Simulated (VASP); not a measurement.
Crystal: Nd2CdC2.

```
Nd Cd C
1.0
    -2.18769    2.18769    5.32580
     2.18769   -2.18769    5.32580
     2.18769    2.18769   -5.32580
Nd Cd C
2 1 2
Direct
  0.37800 0.37800 0.00000
  0.62200 0.62200 0.00000
  0.00000 0.00000 0.00000
  0.75000 0.25000 0.50000
  0.25000 0.75000 0.50000
```

The cell was generated, and may not be a known phase.

| Item | Value |
| --- | --- |
| Program | VASP 6.6.1 |
| Task | relaxation of cell and atoms |
| Functional | PBE |
| Potentials or basis | VASP PAW PBE potentials, release 64 (Nd_3, Cd, C), 4f in core |
| Cutoff | 600 eV |
| k mesh | 5 × 5 × 5 |
| Occupations | gaussian, width 0.2 eV |
| Spin | no spin polarisation |

At the start: pressure -1.2 GPa; volume 20.39 Å³/atom.

Q: How do energy, volume and symmetry change on relaxing?

A: Over 9 steps the energy falls by 494.4 meV/atom and the volume is 23.64 Å³/atom (+16.0 %); space group I4/mmm (No. 139, to 0.1 Å) before and after.

The path:
| step | energy change (eV) | largest force (eV/Å) | pressure (GPa) | volume (Å³) |
| --- | --- | --- | --- | --- |
| 1 | 0.0000 | 6.4545 | -1.19 | 101.96 |
| 2 | -2.0843 | 0.2175 | 7.53 | 99.34 |
| 3 | -2.0842 | 0.2162 | 7.54 | 99.34 |
| 4 | -2.3827 | 0.8004 | -1.05 | 113.09 |
| 5 | -2.3827 | 0.7937 | -0.98 | 112.92 |
| 6 | -2.4480 | 0.3003 | -0.20 | 114.65 |
| 7 | -2.4652 | 0.1024 | 0.51 | 116.01 |
| 8 | -2.4652 | 0.1341 | 0.56 | 116.11 |
| 9 | -2.4718 | 0.0350 | -0.18 | 118.22 |

Final structure:
```
Nd Cd C
1.0
    -2.17710    2.17710    6.23550
     2.17710   -2.17710    6.23550
     2.17710    2.17710   -6.23550
Nd Cd C
2 1 2
Direct
  0.33577 0.33577 0.00000
  0.66423 0.66423 0.00000
  0.00000 0.00000 0.00000
  0.75000 0.25000 0.50000
  0.25000 0.75000 0.50000
```

Caveat: the volume moved by over 15 % at a fixed basis, so the end points are rough; the relaxation stopped at a loose force limit of 0.08 eV/Å, so its end isn't a converged minimum.

The PBE cell relaxation behind this (5 atoms in its input) took 9.5 min of wall time on one MPI rank of Intel Xeon Platinum 8559C (Emerald Rapids). Command: `mpirun -np 1 vasp_std > vasp.out`. The host was shared, so the time is rough.
